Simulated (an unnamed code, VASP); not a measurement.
**AgI: VASP beside the unnamed code**

INCAR

```
SYSTEM = AgI
PREC     = Accurate       ! precision mode
ENCUT    = 500            ! plane-wave cutoff, eV
EDIFF    = 1E-6           ! SCF threshold, eV
ISMEAR   = 0              ! smearing method
SIGMA    = 0.05           ! smearing width, eV
LREAL    = .False.        ! projectors in reciprocal space
LASPH    = .True.         ! aspherical terms in the spheres
NELM     = 120            ! most SCF steps
ALGO     = Normal         ! electronic algorithm
ISIF     = 2              ! what is computed and relaxed
LWAVE    = .False.        ! write WAVECAR
LCHARG   = .False.        ! write CHGCAR
GGA      = PS             ! functional
NBANDS   = 16             ! bands
GGA_COMPAT= .False.
```

Contents of KPOINTS:

```
Automatic mesh
0
Gamma
  10 10 10
  0 0 0
```

POSCAR

```
AgI
1.0
    0.0000000000      3.2364994200      3.2364994200
    3.2364994200      0.0000000000      3.2364994200
    3.2364994200      3.2364994200      0.0000000000
Ag I
1 1
Direct
    0.0000000000      0.0000000000      0.0000000000
    0.7500000000      0.7500000000      0.7500000000
```

Input for the unnamed code:

```yaml
crystal:
  lattice:
    - [0.0, 3.23649942, 3.23649942]
    - [3.23649942, 0.0, 3.23649942]
    - [3.23649942, 3.23649942, 0.0]
  atoms:
    - { symbol: Ag, position: [0.0, 0.0, 0.0] }
    - { symbol: I, position: [0.75, 0.75, 0.75] }
basis:
  ecutwfc: 420
  ecutrho_ratio: 4
kpoints:
  mp_grid: { grid: [10, 10, 10] }
hamiltonian:
  xc: pbesol
scf:
  occupations: { method: gaussian, width: 0.05 }
output:
  forces: true
  stress: true
  eigenvalues: true
```

Alike in both runs: task single point; functional PBEsol; k mesh 10 × 10 × 10; occupations gaussian, width 0.05 eV; no spin polarisation.

```csv
,VASP,unnamed code
version,VASP 6.6.1,unnamed code
potentials or method,"VASP PAW PBE potentials, release 64 (Ag, I)","scalar-relativistic, plane waves, PAW"
plane-wave cutoff (eV),500,420
valence electrons in the cell,18,36
```

```csv
,VASP,unnamed code,unnamed code less VASP
gap on the k mesh at the Fermi level (eV),1.20,1.20,-0.003
least direct gap on the mesh (eV),1.20,1.20,-0.003
pressure (GPa),-0.4,-0.4,+0.03
```

VASP's potentials were made for PBE, not for PBEsol. The functional is the same, so the differences come from potentials, cutoffs and numerics. VASP's potentials hold 18 valence electrons a cell and the unnamed code's 36, so a difference there can come from the potentials and not from the codes.

Neither program's run includes spin-orbit coupling.

Cost of the runs:

- unnamed code: 1 s of wall time on 4 threads of an Intel Xeon 6975P-C (Granite Rapids), started by `dft run input.yaml --threads 4 --pin off --max-ram 9216MiB --backend cpu --events-out ev --progress --plain --runs-dir out`.

Each time is that of a single run on a host shared with other jobs, which can slow it. A run may also have computed things that aren't shown. The unnamed code was a development build. These times show the scale of the cost.
